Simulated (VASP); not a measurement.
Crystal: Sr2Li3Mo.

```
Li Sr Mo
1.0
     5.81383    0.00000    0.00000
    -2.90692    5.03493    0.00000
     0.00000    0.00000    5.84929
Li Sr Mo
3 2 1
Direct
  0.50000 0.00000 0.50000
  0.00000 0.50000 0.50000
  0.50000 0.50000 0.50000
  0.33333 0.66667 0.00000
  0.66667 0.33333 0.00000
  0.00000 0.00000 0.00000
```

The cell was generated, and may not be a known phase.

```yaml
Program: VASP 6.6.1
Task: relaxation of cell and atoms
Functional: PBE
Potentials_or_basis: VASP PAW PBE potentials, release 64 (Li_sv, Sr_sv, Mo_sv)
Cutoff: 600 eV
k_mesh: 6 × 6 × 6
Occupations: gaussian, width 0.1 eV
Spin: collinear spin
Starting_moments: "[0.0, 0.0, 0.0, 0.0, 0.0, 3.16] μB"
```

At the start: pressure 1.9 GPa; volume 28.54 Å³/atom.

**Question.** How do energy, volume and symmetry change on relaxing?

**Answer.** Over 7 steps the energy falls by 26.1 meV/atom and the volume is 33.09 Å³/atom (+16.0 %); space group P6/mmm (No. 191, to 0.1 Å) before and after; moment 3.65 μB per cell.

The path:
```csv
step,energy change (eV),largest force (eV/Å),pressure (GPa),volume (Å³)
1,0.0000,0.0000,1.95,171.22
2,-0.0847,0.0000,1.20,179.95
3,-0.1484,0.0000,0.13,196.66
4,-0.1565,0.0000,0.01,198.77
5,-0.1564,0.0000,0.05,198.19
6,-0.1567,0.0000,0.04,198.36
7,-0.1568,0.0000,0.04,198.56
```

Final structure:
```
Li Sr Mo
1.0
     6.13786    0.00000    0.00000
    -3.06893    5.31554    0.00000
     0.00000    0.00000    6.08593
Li Sr Mo
3 2 1
Cartesian
  3.0689 0.0000 3.0430
  -1.5345 2.6578 3.0430
  1.5345 2.6578 3.0430
  0.0000 3.5437 0.0000
  3.0689 1.7718 0.0000
  0.0000 0.0000 0.0000
```

Caveat: the cutoff is under 1.25 times the usual one of these potentials, so pressure, stress and relaxed cells hold a basis-set (Pulay) error; the volume moved by over 15 % at a fixed basis, so the end points are rough.

The PBE cell relaxation behind this (6 atoms in its input) needed 44 min on 4 MPI ranks of Intel Xeon 6975P-C (Granite Rapids). The command was `mpirun -np 4 vasp_std > vasp.out`. The host was shared, so the time is rough.
